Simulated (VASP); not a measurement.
# H4C5S3O7 in VASP: a series of runs

Runs on H4C5S3O7. Level: r2SCAN+D3(BJ). Tasks: single point.

Everything below comes from runs of VASP 6.6.1. Logs are shortened: lines on timing, memory, paths and dates and some standing lists are left out, and cuts for length are marked.

### 1 The cell of the first run

The cell holds a disordered packing, 38 atoms: a = 9.916 Å, b = 9.916 Å, c = 9.916 Å, α = 90.00°, β = 90.00°, γ = 90.00°.

### 2 Single point, r2SCAN+D3(BJ)

Contents of POSCAR:

```
H4C5S3O7
1.0
    9.9159620000      0.0000000000      0.0000000000
    0.0000000000      9.9159620000      0.0000000000
    0.0000000000      0.0000000000      9.9159620000
O C H S
14 10 8 6
Direct
    0.1440404874      0.4969462368      0.6575055451
    0.0451998505      0.6858840322      0.5905528884
    0.5641409275      0.3840272885      0.3601466000
    0.4770288551      0.4807904669      0.1737703311
    0.5283400642      0.9311249882      0.7461605843
    0.6492360499      1.0722913218      0.6325861273
    0.2342384935      0.6256881581      0.1892403380
    0.1222675117      0.7915520451      0.0890483445
    0.7655333895      0.0825537653      0.3375466747
    0.4114073854      0.6752244512      0.9635474601
    1.0056311228      0.5172770932      0.9521113534
    0.0864666484      0.2559005369      0.4749312270
    0.4218753561      0.6416724872      0.5272408265
    0.3882326294      0.3858425436      0.8410984229
    0.1318076854      0.6307002790      0.6600872412
    0.5314663368      0.3878594936      0.2270077275
    0.5389088825      1.0461213950      0.6750227562
    0.1490223541      0.7239136253      0.1883327104
    0.8168345139      0.0030455946      0.4058002643
    0.5133137864      0.6490948634      0.9127203190
    0.9500540643      0.4857319945      1.0486425825
    0.1135038638      0.2115478054      0.3709473675
    0.4209273896      0.7570117756      0.4957663210
    0.3173872590      0.3003742854      0.8831215771
    0.0730337611      0.4723999547      0.5917529736
    0.2045994125      0.6684777533      0.7301863400
    0.5398568490      0.4705040217      0.4041564500
    0.5535317703      0.2939603843      0.1781773670
    0.6222290888      0.8959191251      0.7543292320
    0.4387572280      1.0917347202      0.6729856367
    0.3079479328      0.6125678981      0.1249500553
    0.0828966468      0.7322940528      0.2811023277
    0.8903624278     -0.1076244544      0.4873758088
    0.6499318977      0.5953633142      0.8628915682
    0.8847956456      0.4400682455      1.1823058620
    0.1567775270      0.1316967532      0.2431231584
    0.4072020445      0.8973612444      0.4325853609
    0.2256462863      0.1778244007      0.9200922714
```

Contents of INCAR.step1:

```
SYSTEM = H4C5S3O7
ALGO = Normal
EDIFF = 1E-5
ENCUT = 1100
GGA = PE
GGA_COMPAT = .False.
ISMEAR = -1
LASPH = .True.
LCHARG = .False.
LREAL = Auto
LWAVE = .True.
NBANDS = 109
NELM = 120
PREC = Accurate
SIGMA = 0.02
```

Contents of INCAR.step2:

```
SYSTEM = H4C5S3O7
ALGO = Normal
EDIFF = 1E-6
ENCUT = 1100
GGA_COMPAT = .False.
ISIF = 2
ISMEAR = -1
ISTART = 1
IVDW = 12
LASPH = .True.
LCHARG = .False.
LMIXTAU = .True.
LREAL = Auto
LWAVE = .False.
METAGGA = R2SCAN
NBANDS = 109
NELM = 120
PREC = Accurate
SIGMA = 0.02
VDW_A1 = 0.49484001
VDW_A2 = 5.73083694
VDW_S6 = 1.0
VDW_S8 = 0.78981345
```

Contents of KPOINTS:

```
k-points
0
Gamma
  1 1 1
  0 0 0
```

Potentials or basis: VASP PAW PBE potentials, release 64 (O_h, C_h, H_h, S).

Command:

```console
$ cat potpaw_PBE.64/O_h/POTCAR potpaw_PBE.64/C_h/POTCAR potpaw_PBE.64/H_h/POTCAR potpaw_PBE.64/S/POTCAR > POTCAR
$ cp INCAR.step1 INCAR
$ mpirun -np 1 vasp_gam > vasp.out
$ cp INCAR.step2 INCAR
$ mpirun -np 1 vasp_gam > vasp.out
```

OUTCAR:

```text
SYSTEM = H4C5S3O7
   EDIFF = 1E-6
   ENCUT = 1100
   ISIF = 2
   ISMEAR = -1
   ISTART = 1
   IVDW = 12
   LASPH = .True.
   LREAL = Auto
   METAGGA = R2SCAN
   NELM = 120
   PREC = Accurate
 IVDW          = 12

 ion  position               nearest neighbor table
   1  0.144  0.497  0.658-  25 0.99  15 1.33
   2  0.045  0.686  0.591-  15 1.23
   3  0.564  0.384  0.360-  27 0.99  16 1.36
   4  0.477  0.481  0.174-  16 1.19
   5  0.528  0.931  0.746-  29 1.00  17 1.34
   6  0.649  0.072  0.633-  17 1.20
   7  0.234  0.626  0.189-  31 0.98  18 1.29
   8  0.122  0.792  0.089-  18 1.22
   9  0.766  0.083  0.338-  19 1.16
  10  0.411  0.675  0.964-  20 1.16
  11  0.006  0.517  0.952-  21 1.15
  12  0.086  0.256  0.475-  22 1.15
  13  0.422  0.642  0.527-  23 1.19
  14  0.388  0.386  0.841-  24 1.18
  15  0.132  0.631  0.660-  26 1.07   2 1.23   1 1.33
  16  0.531  0.388  0.227-  28 1.07   4 1.19   3 1.36
  17  0.539  0.046  0.675-  30 1.09   6 1.20   5 1.34
  18  0.149  0.724  0.188-  32 1.13   8 1.22   7 1.29
  19  0.817  0.003  0.406-   9 1.16  33 1.55
  20  0.513  0.649  0.913-  10 1.16  34 1.54
  21  0.950  0.486  0.049-  11 1.15  35 1.54
  22  0.114  0.212  0.371-  12 1.15  36 1.55
  23  0.421  0.757  0.496-  13 1.19  37 1.53
  24  0.317  0.300  0.883-  14 1.18  38 1.56
  25  0.073  0.472  0.592-   1 0.99
  26  0.205  0.668  0.730-  15 1.07
  27  0.540  0.471  0.404-   3 0.99
  28  0.554  0.294  0.178-  16 1.07
  29  0.622  0.896  0.754-   5 1.00
  30  0.439  0.092  0.673-  17 1.09
  31  0.308  0.613  0.125-   7 0.98
  32  0.083  0.732  0.281-  18 1.13
  33  0.890  0.892  0.487-  19 1.55
  34  0.650  0.595  0.863-  20 1.54
  35  0.885  0.440  0.182-  21 1.54
  36  0.157  0.132  0.243-  22 1.55
  37  0.407  0.897  0.433-  23 1.53
  38  0.226  0.178  0.920-  24 1.56

  LATTYP: Found a simple cubic cell.
 ALAT       =     9.9159620000

  Lattice vectors:

 A1 = (   9.9159620000,   0.0000000000,   0.0000000000)
 A2 = (   0.0000000000,   9.9159620000,   0.0000000000)
 A3 = (   0.0000000000,   0.0000000000,   9.9159620000)

Analysis of symmetry for initial positions (statically):
=====================================================================
 Subroutine PRICEL returns:
 Original cell was already a primitive cell.

 Routine SETGRP: Setting up the symmetry group for a
 simple cubic supercell.

 Subroutine GETGRP returns: Found  1 space group operations
 (whereof  1 operations were pure point group operations)
 out of a pool of 48 trial point group operations.

The static configuration has the point symmetry C_1 .

Analysis of symmetry for dynamics (positions and initial velocities):
=====================================================================
 Subroutine PRICEL returns:
 Original cell was already a primitive cell.

 Routine SETGRP: Setting up the symmetry group for a
 simple cubic supercell.

 Subroutine GETGRP returns: Found  1 space group operations
 (whereof  1 operations were pure point group operations)
 out of a pool of 48 trial point group operations.

The dynamic configuration has the point symmetry C_1 .

 Subroutine INISYM returns: Found  1 space group operations
 (whereof  1 operations are pure point group operations),
 and found     1 'primitive' translations

----------------------------------------------------------------------------------------

                                     Primitive cell

  volume of cell :     974.9999

  direct lattice vectors                    reciprocal lattice vectors
     9.915962000  0.000000000  0.000000000     0.100847502  0.000000000  0.000000000
     0.000000000  9.915962000  0.000000000     0.000000000  0.100847502  0.000000000
     0.000000000  0.000000000  9.915962000     0.000000000  0.000000000  0.100847502

  length of vectors
     9.915962000  9.915962000  9.915962000     0.100847502  0.100847502  0.100847502

  position of ions in fractional coordinates (direct lattice)
     0.144040487  0.496946237  0.657505545
     0.045199850  0.685884032  0.590552888
     0.564140927  0.384027289  0.360146600
     0.477028855  0.480790467  0.173770331
     0.528340064  0.931124988  0.746160584
     0.649236050  0.072291322  0.632586127
[... 30 lines left out ...]
     0.407202045  0.897361244  0.432585361
     0.225646286  0.177824401  0.920092271

  ion indices of the primitive-cell ions
   primitive index   ion index
                 1           1
                 2           2
                 3           3
                 4           4
                 5           5
                 6           6
[... 30 lines left out ...]
                37          37
                38          38

----------------------------------------------------------------------------------------

 KPOINTS: k-points

Automatic generation of k-mesh.
 Grid dimensions read from file:
 generate k-points for:    1    1    1

 Generating k-lattice:

  Cartesian coordinates                     Fractional coordinates (reciprocal lattice)
     0.100847502  0.000000000  0.000000000     1.000000000  0.000000000  0.000000000
     0.000000000  0.100847502  0.000000000     0.000000000  1.000000000  0.000000000
     0.000000000  0.000000000  0.100847502     0.000000000  0.000000000  1.000000000

  Length of vectors
     0.100847502  0.100847502  0.100847502

  Shift w.r.t. Gamma in fractional coordinates (k-lattice)
     0.000000000  0.000000000  0.000000000

 Subroutine IBZKPT returns following result:
 ===========================================

 Found      1 irreducible k-points:

 Following reciprocal coordinates:
            Coordinates               Weight
  0.000000  0.000000  0.000000      1.000000
   k-points           NKPTS =      1   k-points in BZ     NKDIM =      1   number of bands    NBANDS=    109
   number of dos      NEDOS =    301   number of ions     NIONS =     38
   total plane-waves  NPLWV = ******
   dimension x,y,z NGX =   108 NGY =  108 NGZ =  108
   dimension x,y,z NGXF=   216 NGYF=  216 NGZF=  216
   ions per type =              14  10   8   6
   NGX,Y,Z   is equivalent  to a cutoff of  18.11, 18.11, 18.11 a.u.
   NGXF,Y,Z  is equivalent  to a cutoff of  36.21, 36.21, 36.21 a.u.
 SYSTEM =  H4C5S3O7
   PREC   = accura    normal or accurate (medium, high low for compatibility)
   ISTART =      1    job   : 0-new  1-cont  2-samecut
   ICHARG =      0    charge: 1-file 2-atom 10-const
   ISPIN  =      1    spin polarized calculation?
   LNONCOLLINEAR =      F non collinear calculations
   LSORBIT =      F    spin-orbit coupling
   LASPH  =      T    aspherical Exc in radial PAW
   ENCUT  = 1100.0 eV  80.85 Ry    8.99 a.u.  26.82 26.82 26.82*2*pi/ulx,y,z
   NELM   =    120;   NELMIN=  2; NELMDL=  0     # of ELM steps
   EDIFF  = 0.1E-05   stopping-criterion for ELM
   LREAL  =      T    real-space projection
   EDIFFG = 0.1E-04   stopping-criterion for IOM
   NSW    =      0    number of steps for IOM
   IBRION =     -1    ionic relax: 0-MD 1-quasi-New 2-CG
   NFREE  =      0    steps in history (QN), initial steepest desc. (CG)
   ISIF   =      2    stress and relaxation
   ISYM   =      2    0-nonsym 1-usesym 2-fastsym
   POTIM  = 0.5000    time-step for ionic-motion
   TEBEG  =    0.0;   TEEND  =   0.0 temperature during run
   PSTRESS=    0.0 pullay stress
   NELECT =     168.0000    total number of electrons
   NUPDOWN=      -1.0000    fix difference up-down
   EMIN   =  10.00;   EMAX   =-10.00  energy-range for DOS
   EFERMI =   0.00;   METHOD = LEGACY
   ISMEAR =    -1;   SIGMA  =   0.02  broadening in eV -4-tet -1-fermi 0-gaus
   EFERMI_NEDOS =   21; number of points for ismear=-14 and -15
   IALGO  =     38    algorithm
   IMIX   =      4    mixing-type and parameters
     AMIX     =   0.40;   BMIX     =  1.00
     AMIX_MAG =   1.60;   BMIX_MAG =  1.00
  volume/ion in A,a.u.               =      25.66       173.15
  Fermi-wavevector in a.u.,A,eV,Ry     =   0.910982  1.721506 11.291311  0.829888
  Thomas-Fermi vector in A             =   2.035208
   LORBIT       =      0    0 simple, 1 ext, 2 COOP (PROOUT), +10 PAW based schemes
   METAGGA = R2SCAN    functional components
   LHFCALC =     F    Hartree Fock is set to
   AEXX    =    0.0000 exact exchange contribution
   IVDW    =    12    specifies the selected vdW correction
   LEPSILON=     F    determine dielectric tensor
   LRPA    =     F    only Hartree local field effects (RPA)
 non-spin polarized calculation
  energy-cutoff  :     1100.00
  volume of cell :      975.00
 maximum number of plane-waves:     40363
 NGX is ok and might be reduce to   108
   NGX = 53   NGY = 53   NGZ = 53

 number of electron     168.0000002 magnetization

 Free energy of the ion-electron system (eV)
  ---------------------------------------------------
  ext. energy  EPLUGINS =         0.00000000
  ---------------------------------------------------
  free energy    TOTEN  =      -284.67627130 eV

  energy without entropy =     -284.67627130  energy(sigma->0) =     -284.67627130

 E-fermi :  -2.6746     XC(G=0):  -5.5031

 val. band max:       -3.2366834541   @ k =   0.0000   0.0000   0.0000
 cond. band min:       0.7540657074   @ k =   0.0000   0.0000   0.0000
 fundamental gap:      3.9907491615
 Fermi energy:        -2.6745832339

 k-point     1 :       0.0000    0.0000    0.0000
  band No.  band energies     occupation
      1     -27.0239      2.00000
      2     -26.9724      2.00000
      3     -26.9098      2.00000
      4     -26.6787      2.00000
      5     -26.5414      2.00000
      6     -26.4490      2.00000
[... 88 lines left out ...]
     95       1.7332      0.00000
     96       1.9818      0.00000
 [bands above 96 left out]

------------------------ aborting loop because EDIFF is reached ----------------------------------------

 Edisp (eV)   -0.90967

 E8    (eV) :    -0.1882

  FORCE on cell =-STRESS in cart. coord.  units (eV):
  Direction    XX          YY          ZZ          XY          YZ          ZX
  --------------------------------------------------------------------------------------
  -------------------------------------------------------------------------------------
  Total      -3.73983     0.89753    -0.26556    -0.50090    -1.49427    -1.22233
  in kB      -6.14550     1.47488    -0.43638    -0.82311    -2.45547    -2.00860
  external pressure =       -1.70 kB  Pullay stress =        0.00 kB

 VOLUME and BASIS-vectors are now :
 -----------------------------------------------------------------------------
  energy-cutoff  :     1100.00
  volume of cell :      975.00
      direct lattice vectors                 reciprocal lattice vectors
     9.915962000  0.000000000  0.000000000     0.100847502  0.000000000  0.000000000
     0.000000000  9.915962000  0.000000000     0.000000000  0.100847502  0.000000000
     0.000000000  0.000000000  9.915962000     0.000000000  0.000000000  0.100847502

 POSITION                                       TOTAL-FORCE (eV/Angst)
 -----------------------------------------------------------------------------------
      1.42830      4.92770      6.51980        -0.614401     -0.168574     -0.643646
      0.44820      6.80120      5.85590         1.655244     -0.098872      1.298045
      5.59400      3.80800      3.57120        -0.057691      0.421106     -0.417833
      4.73020      4.76750      1.72310        -0.241982      0.751121     -0.613359
      5.23900      9.23300      7.39890         0.115792     -0.844694      0.853657
      6.43780      0.71684      6.27270        -0.576443      1.721390     -0.685245
[... 30 lines left out ...]
      4.03780      8.89820      4.28950         0.032892      0.748778     -0.171556
      2.23750      1.76330      9.12360         0.317039      0.542026     -0.041441
 -----------------------------------------------------------------------------------
    total drift:                                0.013150     -0.014381     -0.000003

  FREE ENERGIE OF THE ION-ELECTRON SYSTEM (eV)
  ---------------------------------------------------
  free  energy   TOTEN  =      -285.5859387360 eV

  energy  without entropy=     -285.5859387360  energy(sigma->0) =     -285.58593874
```

Wall time 21 min (1 thread of Intel Xeon 6975P-C (Granite Rapids), shared host); peak memory 2.3 GiB.

What came out:

* Free energy: -285.5859 eV
* Pressure: -0.2 GPa
* Largest force: 3.090 eV/Å
* Band gap on the k mesh: 3.99 eV
* Dispersion energy per atom: -0.024 eV

Forces on the atoms (eV/Å):
```
O   -0.614 -0.169 -0.644
O    1.655 -0.099  1.298
O   -0.058  0.421 -0.418
O   -0.242  0.751 -0.613
O    0.116 -0.845  0.854
O   -0.576  1.721 -0.685
O    1.281 -1.832  1.872
O    0.392  0.156  0.801
O   -0.213  0.344 -0.051
O   -0.196  0.547 -0.450
O    0.264  0.329 -0.988
O   -0.397  0.846  0.485
O    0.321  2.059 -0.033
O   -1.094 -1.123  1.012
C   -1.876 -0.639 -1.433
C   -0.235  0.304  1.848
C    1.418 -1.761  0.780
C   -2.137  1.317 -1.802
C    0.010 -0.044 -0.375
C   -0.334 -0.630  0.896
C    0.170 -0.231  0.545
C    0.532 -1.219 -0.335
C   -0.408 -2.919 -0.112
C    0.744  0.572 -1.225
H    0.630 -0.394  0.501
H    0.364  1.027  0.431
H    0.058 -0.727 -0.610
H    0.424 -0.745 -0.190
H   -1.088  0.353 -0.210
H    0.166  0.653 -0.445
H   -0.679  0.714 -0.254
H    1.064 -0.296 -0.413
S    0.148 -0.155  0.225
S    0.657  0.202 -0.574
S   -0.418 -0.108  0.458
S   -0.198  0.329  0.069
S    0.033  0.749 -0.172
S    0.317  0.542 -0.041
```

Stress tensor (GPa, compression positive):
```
-0.61 -0.08 -0.20
-0.08  0.15 -0.25
-0.20 -0.25 -0.04
```

Caveat: the k points lie up to 0.63 Å⁻¹ apart; the atoms stand as in a frame of molecular dynamics; the PAW data sets were made with another functional, which shifts forces and pressure a little.

(Part 1 of 2 ends here.)
